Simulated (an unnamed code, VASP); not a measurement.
## FeO in VASP and in the unnamed code

```xyz
4
Lattice="-2.2025 -2.2025 4.4051 -4.4051 -2.2025 2.2025 -2.2025 -4.4051 2.2025" Properties=species:S:1:pos:R:3 pbc="T T T"
Fe    0.0000    0.0000    0.0000
Fe   -4.4051   -4.4051    4.4051
O     2.2025    2.2025    2.2025
O    -2.2025   -2.2025    6.6076
```

Alike in both runs: task single point; functional PBE; k mesh 8 × 8 × 8; occupations gaussian, width 0.05 eV; collinear spin; Hubbard terms Fe d U = 4.0 eV.

|  | VASP | unnamed code |
| --- | --- | --- |
| version | VASP 6.6.1 | unnamed code |
| potentials or method | VASP PAW PBE potentials, release 64 (Fe_sv, O) | scalar-relativistic, plane waves, PAW |
| plane-wave cutoff (eV) | 700 | 420 |
| valence electrons in the cell | 44 | 44 |

The unnamed code gave:

- pressure (GPa): 0.4
- net moment per atom (μB): 2.00
- size of the moment on the site where the two differ most (μB): 3.51

**Question.** What did VASP give for the same quantities?

**Answer.** Pressure (GPa): -10.5; net moment per atom (μB): 2.00; size of the moment on the site where the two differ most (μB): 3.66.

Site moments also hang on the region over which each program counts them. The programs project onto different local orbitals, so the same U acts differently, and such runs can settle in different states. The unnamed code's warnings: saved state not lowest, stability check not made.

Run times:

- unnamed code: 7 s of wall time on 4 threads of an Intel Xeon Platinum 8375C (Ice Lake), started by `dft run input.yaml --threads 4 --pin off --max-ram 10240MiB --backend cpu --events-out ev --progress --plain --runs-dir out`.

Each time is that of a single run on a host shared with other jobs, which can slow it. A run may also have computed things that aren't shown. The unnamed code was a development build.
